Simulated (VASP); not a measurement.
# Si62Sb (a cell with a defect) in VASP: single point with PBEsol

Aim: the single point of Si62Sb (a cell with a defect) with PBEsol.

All numbers are computed with VASP 6.6.1; they aren't measurements. Logs are shortened: lines on timing, memory, paths and dates and some standing lists are left out, and cuts for length are marked.

## 1. The cell of the first run

The cell holds a defect, 63 atoms: a = 10.866 Å, b = 10.866 Å, c = 10.866 Å, α = 90.00°, β = 90.00°, γ = 90.00°.

## 2. Single point, PBEsol

Contents of INCAR:

```
  PREC = Accurate
  ENCUT = 400
  EDIFF = 1E-6
  ISMEAR = -1
  SIGMA = 0.05
  LREAL = Auto
  LASPH = True
  NELM = 120
  ALGO = Normal
  ISIF = 2
  LWAVE = False
  LCHARG = False
  GGA = PS
  NELECT = 252.0
  NBANDS = 164
  GGA_COMPAT = False
```

Contents of KPOINTS:

```
Automatic mesh
0
Gamma
  1 1 1
```

Contents of POSCAR:

```
Si62Sb
1.0
   10.8655790000      0.0000000000      0.0000000000
    0.0000000000     10.8655790000      0.0000000000
    0.0000000000      0.0000000000     10.8655790000
Si Sb
62 1
Direct
    0.0006200000      0.0001400000      0.0002100000
    0.0003000000      0.9998400000      0.5006800000
    0.0003000000      0.5006100000      0.9999000000
    0.0012800000      0.4997100000      0.4997900000
    0.5010800000      0.9998300000      0.9999000000
    0.5002000000      0.0007900000      0.4997900000
    0.5002000000      0.4997100000      0.0008700000
    0.1253600000      0.1248700000      0.1249500000
    0.1261800000      0.1256900000      0.6240200000
    0.1261900000      0.6239500000      0.1257700000
    0.1254200000      0.6252300000      0.6253100000
    0.6244400000      0.1256900000      0.1257600000
    0.6257100000      0.1249300000      0.6253000000
    0.6257200000      0.6252300000      0.1250100000
    0.2503700000      0.2499000000      0.9997200000
    0.2506000000      0.2501200000      0.4989400000
    0.2520200000      0.7506700000      0.9989200000
    0.2501700000      0.7494500000      0.4996300000
    0.7511500000      0.2515400000      0.9989200000
    0.7499300000      0.2496900000      0.4996300000
    0.7505600000      0.7500900000      0.0004700000
    0.7481300000      0.7476400000      0.5087800000
    0.3750300000      0.3745400000      0.1250300000
    0.3740500000      0.3735700000      0.6258600000
    0.3760000000      0.8752300000      0.1246300000
    0.3790900000      0.8713400000      0.6232200000
    0.8757100000      0.3755200000      0.1246200000
    0.8718300000      0.3786000000      0.6232200000
    0.8751800000      0.8746900000      0.1255500000
    0.8753700000      0.8748900000      0.6263000000
    0.2503700000      0.9996500000      0.2499700000
    0.2520200000      0.9988400000      0.7507400000
    0.2506000000      0.4988700000      0.2501900000
    0.2501700000      0.4995500000      0.7495300000
    0.7511500000      0.9988400000      0.2516100000
    0.7505600000      0.0003900000      0.7501600000
    0.7499300000      0.4995500000      0.2497600000
    0.7481100000      0.5087200000      0.7477100000
    0.3750300000      0.1249600000      0.3746200000
    0.3759900000      0.1245600000      0.8753000000
    0.3740500000      0.6257800000      0.3736400000
    0.3790900000      0.6231500000      0.8714200000
    0.8757000000      0.1245600000      0.3755900000
    0.8751700000      0.1254800000      0.8747600000
    0.8718300000      0.6231400000      0.3786700000
    0.8753600000      0.6262300000      0.8749600000
    0.0001300000      0.2498900000      0.2499700000
    0.9993300000      0.2515400000      0.7507400000
    0.9993400000      0.7506600000      0.2516100000
    0.0008800000      0.7500800000      0.7501500000
    0.4993600000      0.2501100000      0.2501800000
    0.5000300000      0.2496900000      0.7495300000
    0.5000300000      0.7494500000      0.2497600000
    0.5092100000      0.7476100000      0.7477000000
    0.1254400000      0.3745400000      0.3746200000
    0.1250200000      0.3755300000      0.8753100000
    0.1250300000      0.8752300000      0.3756000000
    0.1259600000      0.8746900000      0.8747700000
    0.6262600000      0.3735700000      0.3736400000
    0.6236300000      0.3786000000      0.8714200000
    0.6236200000      0.8713500000      0.3786700000
    0.6266900000      0.8748900000      0.8749600000
    0.5315700000      0.5310900000      0.5311700000
```

Potentials or basis: VASP PAW PBE potentials, release 64 (Si, Sb).

Command:

```console
cat potpaw_PBE.64/Si/POTCAR potpaw_PBE.64/Sb/POTCAR > POTCAR
mpirun -np 1 vasp_gam > vasp.out
```

OUTCAR:

```text
PREC = Accurate
   ENCUT = 400
   EDIFF = 1E-6
   ISMEAR = -1
   LREAL = Auto
   LASPH = True
   NELM = 120
   ISIF = 2
   GGA = PS
   NELECT = 252.0

 ion  position               nearest neighbor table
   1  0.001  0.000  0.000-   8 2.35  29 2.36  58 2.36  44 2.36
   2  0.000  1.000  0.501-  43 2.35  57 2.35   9 2.35  30 2.36
   3  0.000  0.501  1.000-  56 2.35  27 2.35  10 2.35  46 2.36
   4  0.001  0.500  0.500-  28 2.35  45 2.35  55 2.35  11 2.35
   5  0.501  1.000  1.000-  25 2.35  40 2.35  12 2.35  62 2.36
   6  0.500  0.001  0.500-  61 2.35  26 2.35  39 2.35  13 2.35
[... 54 lines left out ...]
  61  0.624  0.871  0.379-   6 2.35  53 2.35  22 2.37  35 2.40
  62  0.627  0.875  0.875-  54 2.34  36 2.35  21 2.35   5 2.36
  63  0.532  0.531  0.531-  24 2.63  59 2.63  41 2.63  54 3.34  38 3.34  22 3.34

  LATTYP: Found a simple cubic cell.
 ALAT       =    10.8655790000

  Lattice vectors:

 A1 = (  10.8655790000,   0.0000000000,   0.0000000000)
 A2 = (   0.0000000000,  10.8655790000,   0.0000000000)
 A3 = (   0.0000000000,   0.0000000000,  10.8655790000)

Analysis of symmetry for initial positions (statically):
=====================================================================
 Subroutine PRICEL returns:
 Original cell was already a primitive cell.

 Routine SETGRP: Setting up the symmetry group for a
 simple cubic supercell.

 Subroutine GETGRP returns: Found  1 space group operations
 (whereof  1 operations were pure point group operations)
 out of a pool of 48 trial point group operations.

The static configuration has the point symmetry C_1 .

Analysis of symmetry for dynamics (positions and initial velocities):
=====================================================================
 Subroutine PRICEL returns:
 Original cell was already a primitive cell.

 Routine SETGRP: Setting up the symmetry group for a
 simple cubic supercell.

 Subroutine GETGRP returns: Found  1 space group operations
 (whereof  1 operations were pure point group operations)
 out of a pool of 48 trial point group operations.

The dynamic configuration has the point symmetry C_1 .

 Subroutine INISYM returns: Found  1 space group operations
 (whereof  1 operations are pure point group operations),
 and found     1 'primitive' translations

----------------------------------------------------------------------------------------

                                     Primitive cell

  volume of cell :    1282.7990

  direct lattice vectors                    reciprocal lattice vectors
    10.865579000  0.000000000  0.000000000     0.092033752  0.000000000  0.000000000
     0.000000000 10.865579000  0.000000000     0.000000000  0.092033752  0.000000000
     0.000000000  0.000000000 10.865579000     0.000000000  0.000000000  0.092033752

  length of vectors
    10.865579000 10.865579000 10.865579000     0.092033752  0.092033752  0.092033752

  position of ions in fractional coordinates (direct lattice)
     0.000620000  0.000140000  0.000210000
     0.000300000  0.999840000  0.500680000
     0.000300000  0.500610000  0.999900000
     0.001280000  0.499710000  0.499790000
     0.501080000  0.999830000  0.999900000
     0.500200000  0.000790000  0.499790000
[... 55 lines left out ...]
     0.626690000  0.874890000  0.874960000
     0.531570000  0.531090000  0.531170000

  ion indices of the primitive-cell ions
   primitive index   ion index
                 1           1
                 2           2
                 3           3
                 4           4
                 5           5
                 6           6
[... 55 lines left out ...]
                62          62
                63          63

----------------------------------------------------------------------------------------

 KPOINTS: Automatic mesh

Automatic generation of k-mesh.
 Grid dimensions read from file:
 generate k-points for:    1    1    1

 Generating k-lattice:

  Cartesian coordinates                     Fractional coordinates (reciprocal lattice)
     0.092033752  0.000000000  0.000000000     1.000000000  0.000000000  0.000000000
     0.000000000  0.092033752  0.000000000     0.000000000  1.000000000  0.000000000
     0.000000000  0.000000000  0.092033752     0.000000000  0.000000000  1.000000000

  Length of vectors
     0.092033752  0.092033752  0.092033752

  Shift w.r.t. Gamma in fractional coordinates (k-lattice)
     0.000000000  0.000000000  0.000000000

 Subroutine IBZKPT returns following result:
 ===========================================

 Found      1 irreducible k-points:

 Following reciprocal coordinates:
            Coordinates               Weight
  0.000000  0.000000  0.000000      1.000000
   k-points           NKPTS =      1   k-points in BZ     NKDIM =      1   number of bands    NBANDS=    164
   number of dos      NEDOS =    301   number of ions     NIONS =     63
   total plane-waves  NPLWV = 373248
   dimension x,y,z NGX =    72 NGY =   72 NGZ =   72
   dimension x,y,z NGXF=   144 NGYF=  144 NGZF=  144
   ions per type =              62   1
   NGX,Y,Z   is equivalent  to a cutoff of  11.02, 11.02, 11.02 a.u.
   NGXF,Y,Z  is equivalent  to a cutoff of  22.03, 22.03, 22.03 a.u.
 SYSTEM =  unknown system
   PREC   = accura    normal or accurate (medium, high low for compatibility)
   ISTART =      0    job   : 0-new  1-cont  2-samecut
   ICHARG =      2    charge: 1-file 2-atom 10-const
   ISPIN  =      1    spin polarized calculation?
   LNONCOLLINEAR =      F non collinear calculations
   LSORBIT =      F    spin-orbit coupling
   LASPH  =      T    aspherical Exc in radial PAW
   ENCUT  =  400.0 eV  29.40 Ry    5.42 a.u.  17.72 17.72 17.72*2*pi/ulx,y,z
   NELM   =    120;   NELMIN=  2; NELMDL= -5     # of ELM steps
   EDIFF  = 0.1E-05   stopping-criterion for ELM
   LREAL  =      T    real-space projection
   EDIFFG = 0.1E-04   stopping-criterion for IOM
   NSW    =      0    number of steps for IOM
   IBRION =     -1    ionic relax: 0-MD 1-quasi-New 2-CG
   NFREE  =      0    steps in history (QN), initial steepest desc. (CG)
   ISIF   =      2    stress and relaxation
   ISYM   =      2    0-nonsym 1-usesym 2-fastsym
   POTIM  = 0.5000    time-step for ionic-motion
   TEBEG  =    0.0;   TEEND  =   0.0 temperature during run
   PSTRESS=    0.0 pullay stress
   NELECT =     252.0000    total number of electrons
   NUPDOWN=      -1.0000    fix difference up-down
   EMIN   =  10.00;   EMAX   =-10.00  energy-range for DOS
   EFERMI =   0.00;   METHOD = LEGACY
   ISMEAR =    -1;   SIGMA  =   0.05  broadening in eV -4-tet -1-fermi 0-gaus
   EFERMI_NEDOS =   21; number of points for ismear=-14 and -15
   IALGO  =     38    algorithm
   IMIX   =      4    mixing-type and parameters
     AMIX     =   0.40;   BMIX     =  1.00
     AMIX_MAG =   1.60;   BMIX_MAG =  1.00
  volume/ion in A,a.u.               =      20.36       137.41
  Fermi-wavevector in a.u.,A,eV,Ry     =   0.951675  1.798406 12.322605  0.905686
  Thomas-Fermi vector in A             =   2.080167
   LORBIT       =      0    0 simple, 1 ext, 2 COOP (PROOUT), +10 PAW based schemes
   GGA     = PS    functional components
   LHFCALC =     F    Hartree Fock is set to
   AEXX    =    0.0000 exact exchange contribution
   IVDW    =     0    specifies the selected vdW correction
   LEPSILON=     F    determine dielectric tensor
   LRPA    =     F    only Hartree local field effects (RPA)
 non-spin polarized calculation
  energy-cutoff  :      400.00
  volume of cell :     1282.80
 maximum number of plane-waves:     11564
 NGX is ok and might be reduce to    70

 number of electron     251.9999968 magnetization

 Free energy of the ion-electron system (eV)
  ---------------------------------------------------
  ext. energy  EPLUGINS =         0.00000000
  ---------------------------------------------------
  free energy    TOTEN  =      -357.40241508 eV

  energy without entropy =     -357.31458103  energy(sigma->0) =     -357.35849806

 E-fermi :   6.1191     XC(G=0):  -9.4983

 val. band max:        6.0168459215   @ k =   0.0000   0.0000   0.0000
 cond. band min:       6.2750335571   @ k =   0.0000   0.0000   0.0000
 fundamental gap:      0.2581876355
 Fermi energy:         6.1191318649

 k-point     1 :       0.0000    0.0000    0.0000
  band No.  band energies     occupation
      1      -6.2038      2.00000
      2      -5.2187      2.00000
      3      -5.1286      2.00000
      4      -5.1286      2.00000
      5      -5.1120      2.00000
      6      -5.1119      2.00000
[... 130 lines left out ...]
    137       6.8641      0.00000
    138       6.8763      0.00000
 [bands above 138 left out]

------------------------ aborting loop because EDIFF is reached ----------------------------------------

  FORCE on cell =-STRESS in cart. coord.  units (eV):
  Direction    XX          YY          ZZ          XY          YZ          ZX
  --------------------------------------------------------------------------------------
  -------------------------------------------------------------------------------------
  Total       -5.9126950     -5.9086789     -5.9039647      2.2090752      2.2021240      2.2009138
  in kB       -7.3847779     -7.3797620     -7.3738740      2.7590683      2.7503865      2.7488750
  external PRESSURE =      -7.3794713 kB  Pullay stress =       0.0000000 kB

 VOLUME and BASIS-vectors are now :
 -----------------------------------------------------------------------------
  energy-cutoff  :      400.00
  volume of cell :     1282.80
      direct lattice vectors                 reciprocal lattice vectors
    10.865579000  0.000000000  0.000000000     0.092033752  0.000000000  0.000000000
     0.000000000 10.865579000  0.000000000     0.000000000  0.092033752  0.000000000
     0.000000000  0.000000000 10.865579000     0.000000000  0.000000000  0.092033752

 POSITION                                       TOTAL-FORCE (eV/Angst)
 -----------------------------------------------------------------------------------
      0.00674      0.00152      0.00228         0.026050      0.025096      0.024936
      0.00326     10.86384      5.44018         0.120794      0.119808     -0.053997
      0.00326      5.43942     10.86449         0.120960     -0.052574      0.121300
      0.01391      5.42964      5.43051        -0.034155      0.022768      0.022068
      5.44452     10.86373     10.86449        -0.055864      0.121408      0.120483
      5.43496      0.00858      5.43051         0.020596     -0.032078      0.021460
[... 55 lines left out ...]
      6.80935      9.50619      9.50695         0.098612     -0.086754     -0.086165
      5.77582      5.77060      5.77147         0.004592      0.004747      0.004246
 -----------------------------------------------------------------------------------
    total drift:                                0.001320      0.007664      0.009572

  FREE ENERGIE OF THE ION-ELECTRON SYSTEM (eV)
  ---------------------------------------------------
  free  energy   TOTEN  =      -357.4024150836 eV

  energy  without entropy=     -357.3145810334  energy(sigma->0) =     -357.35849806
```

Run time: 5.1 min. Hardware: 1 thread of Intel Xeon 8481C, shared host; peak memory 0.7 GiB.

Results:

- Free energy: -357.4024 eV
- Largest force: 0.324 eV/Å

Forces on the atoms (eV/Å):
```
Si   0.026  0.025  0.025
Si   0.121  0.120 -0.054
Si   0.121 -0.053  0.121
Si  -0.034  0.023  0.022
Si  -0.056  0.121  0.120
Si   0.021 -0.032  0.021
Si   0.021  0.023 -0.033
Si  -0.032 -0.031 -0.032
Si  -0.125 -0.124  0.142
Si  -0.127  0.141 -0.126
Si  -0.020 -0.036 -0.036
Si   0.141 -0.125 -0.125
Si  -0.034 -0.020 -0.034
Si  -0.035 -0.035 -0.021
Si   0.014  0.015  0.061
Si   0.089  0.089 -0.142
Si   0.089 -0.037  0.019
Si   0.047 -0.013  0.022
Si  -0.037  0.088  0.018
Si  -0.012  0.048  0.022
Si   0.040  0.039  0.072
Si   0.025  0.026 -0.273
Si  -0.037 -0.037 -0.066
Si  -0.140 -0.140  0.255
Si  -0.056 -0.052 -0.041
Si   0.009  0.009  0.119
Si  -0.051 -0.056 -0.040
Si   0.008  0.009  0.119
Si  -0.001 -0.001 -0.040
Si  -0.087 -0.086  0.097
Si   0.015  0.060  0.015
Si   0.089  0.019 -0.037
Si   0.089 -0.144  0.089
Si   0.047  0.022 -0.012
Si  -0.037  0.018  0.088
Si   0.040  0.073  0.039
Si  -0.011  0.022  0.048
Si   0.026 -0.273  0.025
Si  -0.037 -0.066 -0.037
Si  -0.055 -0.041 -0.052
Si  -0.140  0.255 -0.139
Si   0.008  0.118  0.009
Si  -0.051 -0.042 -0.055
Si  -0.001 -0.041  0.000
Si   0.009  0.118  0.009
Si  -0.087  0.098 -0.087
Si   0.060  0.015  0.014
Si   0.018  0.087 -0.037
Si   0.018 -0.037  0.088
Si   0.072  0.039  0.040
Si  -0.145  0.090  0.091
Si   0.023  0.047 -0.013
Si   0.023 -0.013  0.047
Si  -0.272  0.026  0.025
Si  -0.065 -0.037 -0.038
Si  -0.040 -0.055 -0.052
Si  -0.041 -0.051 -0.054
Si  -0.042  0.000 -0.001
Si   0.256 -0.141 -0.140
Si   0.119  0.009  0.008
Si   0.120  0.007  0.009
Si   0.099 -0.087 -0.086
Sb   0.005  0.005  0.004
```

Caveat: the k points lie up to 0.58 Å⁻¹ apart; the cell carries a net charge on a neutralising background, which shifts energy and pressure; the cell is charged against a uniform background, so pressure and absolute levels hang on convention; the PAW data sets were made with another functional, which shifts forces and pressure a little; spin-orbit coupling is left out, which moves the levels of the heavy elements.
